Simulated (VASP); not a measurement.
A run of VASP 6.6.1 is set up as follows.

INCAR

```
PREC = Accurate
ENCUT = 520
EDIFF = 1E-6
ISMEAR = 0
SIGMA = 0.05
LREAL = False
LASPH = True
NELM = 120
ALGO = Normal
ISIF = 2
LWAVE = False
LCHARG = False
LDIPOL = True
IDIPOL = 3
DIPOL = 0.5 0.5 0.500
NBANDS = 16
GGA_COMPAT = False
NELMDL = -8
```

File KPOINTS:

```
Automatic mesh
0
Gamma
  15 15 1
```

File POSCAR:

```
C
1.0
    2.4445931220      0.0000000000      0.0000000000
    1.2222965610      2.1170797460      0.0000000000
    0.0000000000      0.0000000000     26.6210314480
C
4
Direct
    0.0000000000      0.0000000000      0.4378214227
    0.6666666667      0.6666666667      0.4378486295
    0.6666666667      0.6666666667      0.5621513705
    0.3333333333      0.3333333333      0.5621785773
```

Potentials or basis: VASP PAW LDA potentials, release 64 (C).

Command:

```sh
$ cat potpaw_LDA.64/C/POTCAR > POTCAR
$ mpirun -np 1 vasp_std > vasp.out
```

What does it give for the band gap on the k mesh?

Zero (filled and empty bands touch).

Time and hardware: the LDA single point behind this (4 atoms in its input) took 1.8 min of wall time on one MPI rank of Intel Xeon 8481C. The host was shared with other jobs, which can slow a run.
